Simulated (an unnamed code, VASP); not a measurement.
**One calculation of HgTe, two programs**

INCAR

```
SYSTEM = HgTe
PREC     = Accurate       ! precision mode
ENCUT    = 520            ! plane-wave cutoff, eV
EDIFF    = 1E-6           ! SCF threshold, eV
ISMEAR   = 0              ! smearing method
SIGMA    = 0.15           ! smearing width, eV
LREAL    = .False.        ! projectors in reciprocal space
LASPH    = .True.         ! aspherical terms in the spheres
NELM     = 80             ! most SCF steps
ALGO     = Normal         ! electronic algorithm
ISIF     = 2              ! what is computed and relaxed
LWAVE    = .False.        ! write WAVECAR
LCHARG   = .False.        ! write CHGCAR
GGA      = PE             ! functional
NBANDS   = 26             ! bands
```

File KPOINTS:

```
Automatic mesh
0
Gamma
  10 10 8
  0 0 0
```

Contents of POSCAR:

```
HgTe
1.0
    2.9664296394     -3.4783879297      0.0000000000
    2.9664296394      3.4783879297      0.0000000000
    0.0000000000      0.0000000000      5.8781768394
Hg Te
2 2
Direct
    0.3319444959      0.6680555041      0.7500000000
    0.6680555041      0.3319444959      0.2500000000
    0.7690003093      0.2071627262      0.7500000000
    0.2274913035      0.7486717320      0.2500000000
```

Input for the unnamed code:

```yaml
crystal:
  lattice:
    - [2.9664296394, -3.4783879297, 0.0]
    - [2.9664296394, 3.4783879297, 0.0]
    - [0.0, 0.0, 5.8781768394]
  atoms:
    - { symbol: Hg, position: [0.3319444959, 0.6680555041, 0.75] }
    - { symbol: Hg, position: [0.6680555041, 0.3319444959, 0.25] }
    - { symbol: Te, position: [0.7690003093, 0.2071627262, 0.75] }
    - { symbol: Te, position: [0.2274913035, 0.748671732, 0.25] }
basis:
  ecutwfc: 420
kpoints:
  mp_grid: { grid: [10, 10, 8] }
hamiltonian:
  xc: pbe
scf:
  occupations: { method: gaussian, width: 0.15 }
output:
  forces: true
  stress: true
  eigenvalues: true
```

Change from the starting cell: all Te atoms moved -0.100 Å, as atom 3 along Cartesian [1 1 0].

Alike in both runs: task single point; functional PBE; k mesh 10 × 10 × 8; occupations gaussian, width 0.15 eV; no spin polarisation.

```csv
,VASP,unnamed code
version,VASP 6.6.1,unnamed code
potentials or method,"VASP PAW PBE potentials, release 64 (Hg, Te), cutoff 520 eV","scalar-relativistic, plane waves, PAW"
valence electrons in the cell,36,72
```

|  | VASP | unnamed code | unnamed code less VASP |
| --- | --- | --- | --- |
| gap on the k mesh at the Fermi level (eV) | none | none | - |
| pressure (GPa) | 0.2 | 0.1 | -0.08 |
| traceless stress, the component that is largest in VASP (GPa) | 0.20 | 0.18 | -0.013 |
| rms of the force components (eV/Å) | 0.113 | 0.111 | -0.0018 |

Atom by atom the forces differ by 0.005 eV/Å (rms over components). A gap of «none» marks a metal or a gap that the smearing closes. VASP's potentials hold 36 valence electrons a cell and the unnamed code's 72, so a difference there can come from the potentials and not from the codes.

Spin-orbit coupling is off throughout.

How long it took:

|  | unnamed code | VASP |
| --- | --- | --- |
| wall time | 33 s | not given |
| run on | 1 thread | 1 core |
| processor | AMD EPYC 9R45 (Zen 5) | Intel Xeon 8259CL |
| launch command | `dft run input.yaml --threads 1 --pin off --max-ram 2560MiB --backend cpu --events-out ev --progress --plain --runs-dir out` | `mpirun -np 1 vasp_std > vasp.out` |

Each time is that of a single run on a host shared with other jobs, which can slow it. A run may also have computed things that aren't shown. The unnamed code was a development build.
